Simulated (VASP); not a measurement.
Set up this calculation in VASP 6.6.1, as the native input.

```
Task                   : single point
Functional             : LDA
Potentials or basis    : VASP PAW LDA potentials, release 64 (Al, N)
Cutoff                 : 520 eV
k mesh                 : 9 × 9 × 1
Occupations            : gaussian, width 0.02 eV
Spin                   : no spin polarisation
Dipole correction      : yes
Further INCAR settings : ALGO = Normal; EDIFF = 1e-06; NBANDS = 11; NELMDL = -8
```

The structure of AlN lies in POSCAR:

```
AlN
1.0
    2.9470000000      0.0000000000      0.0000000000
   -1.4735000000      2.5521768649      0.0000000000
    0.0000000000      0.0000000000     28.0000000000
Al N
1 1
Direct
    0.3333333333      0.6666666667      0.5127500000
    0.6666666667      0.3333333333      0.4872500000
```

One way to write it, as run:

INCAR

```
  PREC = Accurate
  ENCUT = 520
  EDIFF = 1E-6
  ISMEAR = 0
  SIGMA = 0.02
  LREAL = F
  LASPH = T
  NELM = 120
  ALGO = Normal
  ISIF = 2
  LWAVE = F
  LCHARG = F
  LDIPOL = T
  IDIPOL = 3
  DIPOL = 0.5 0.5 0.500
  GGA = CA
  NBANDS = 11
  GGA_COMPAT = F
  NELMDL = -8
```

KPOINTS

```
regular mesh
0
Gamma
  9 9 1
```

Potentials or basis: VASP PAW LDA potentials, release 64 (Al, N).

Command:

```bash
$ cat potpaw_LDA.64/Al/POTCAR potpaw_LDA.64/N/POTCAR > POTCAR
$ mpirun -np 1 vasp_std > vasp.out
```

Results of the run:

| Property | Result |
| --- | --- |
| Largest force | 4.244 eV/Å |
| Band gap on the k mesh | 0.33 eV |

Caveat: semilocal functionals underestimate gaps, and a narrow one can read as zero.

Wall time 41 s on 1 thread of Intel Xeon 8481C, with other jobs on the host, peak memory 0.26 GiB.
